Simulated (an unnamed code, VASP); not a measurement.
Al3GaO6: VASP beside the unnamed code

INCAR

```
SYSTEM = Al3GaO6
  PREC = Accurate
  ENCUT = 600
  EDIFF = 1E-6
  ISMEAR = 0
  SIGMA = 0.1
  LREAL = .FALSE.
  LASPH = .TRUE.
  NELM = 100
  ALGO = Normal
  ISIF = 3
  LWAVE = .FALSE.
  LCHARG = .FALSE.
  GGA = PS
  IBRION = 2
  NSW = 100
  EDIFFG = -0.05
```

Contents of KPOINTS:

```
Automatic mesh
0
G
  6 6 4
  0 0 0
```

File POSCAR:

```
Al3GaO6
1.0
    6.0940705700     -1.5153350000      0.0000000000
    6.0940705700      1.5153350000      0.0000000000
   -1.3830545500      0.0000000000      5.6180891700
Al Ga O
3 1 6
Direct
    0.0905000000      0.0905000000      0.7946000000
    0.6586600000      0.6586600000      0.3140200000
    0.3413400000      0.3413400000      0.6859800000
    0.9095000000      0.9095000000      0.2054000000
    0.1645000000      0.1645000000      0.1098000000
    0.8355000000      0.8355000000      0.8902000000
    0.1733000000      0.1733000000      0.5632000000
    0.8267000000      0.8267000000      0.4368000000
    0.4959000000      0.4959000000      0.2566000000
    0.5041000000      0.5041000000      0.7434000000
```

Input for the unnamed code:

```yaml
crystal:
  lattice:
    - [6.09407057, -1.515335, 0.0]
    - [6.09407057, 1.515335, 0.0]
    - [-1.38305455, 0.0, 5.61808917]
  atoms:
    - { symbol: Al, position: [0.0905, 0.0905, 0.7946] }
    - { symbol: Ga, position: [0.9095, 0.9095, 0.2054] }
    - { symbol: Al, position: [0.65866, 0.65866, 0.31402] }
    - { symbol: Al, position: [0.34134, 0.34134, 0.68598] }
    - { symbol: O, position: [0.1645, 0.1645, 0.1098] }
    - { symbol: O, position: [0.8355, 0.8355, 0.8902] }
    - { symbol: O, position: [0.1733, 0.1733, 0.5632] }
    - { symbol: O, position: [0.8267, 0.8267, 0.4368] }
    - { symbol: O, position: [0.4959, 0.4959, 0.2566] }
    - { symbol: O, position: [0.5041, 0.5041, 0.7434] }
basis:
  ecutwfc: 420
kpoints:
  mp_grid: { grid: [6, 6, 4] }
hamiltonian:
  xc: pbesol
scf:
  occupations: { method: gaussian, width: 0.1 }
output:
  forces: true
  stress: true
  eigenvalues: true
relax:
  adjacent_minimum: "off"
  f_tol: 0.05
  max_steps: 80
  cell: { stress_tol: 0.5 }
```

Alike in both runs: task relaxation of cell and atoms; functional PBEsol; k mesh 6 × 6 × 4; occupations gaussian, width 0.1 eV; no spin polarisation.

|  | VASP | unnamed code |
| --- | --- | --- |
| version | VASP 6.6.1 | unnamed code |
| potentials or method | VASP PAW PBE potentials, release 64 (Al, Ga_d, O) | scalar-relativistic, plane waves, PAW |
| plane-wave cutoff (eV) | 600 | 420 |
| valence electrons in the cell | 58 | 58 |

|  | VASP | unnamed code | unnamed code less VASP |
| --- | --- | --- | --- |
| gap on the k mesh at the Fermi level, each at its own relaxed structure (eV) | 3.70 | 3.69 | -0.010 |
| relaxed volume (Å³/atom) | 9.65 | 9.66 | +0.016 |

VASP's potentials were made for PBE, not for PBEsol.

How long it took:

- unnamed code: 54 s of wall time on 4 threads of an Intel Xeon at 2.1 GHz (Emerald Rapids), started by `dft run input.yaml --threads 4 --pin off --max-ram 10240MiB --backend cpu --events-out ev --progress --plain --runs-dir out`.

Each run was timed once on a host shared with other jobs, which can slow it. The unnamed code's time covers its whole relaxation, of 8 steps. The unnamed code was a development build.
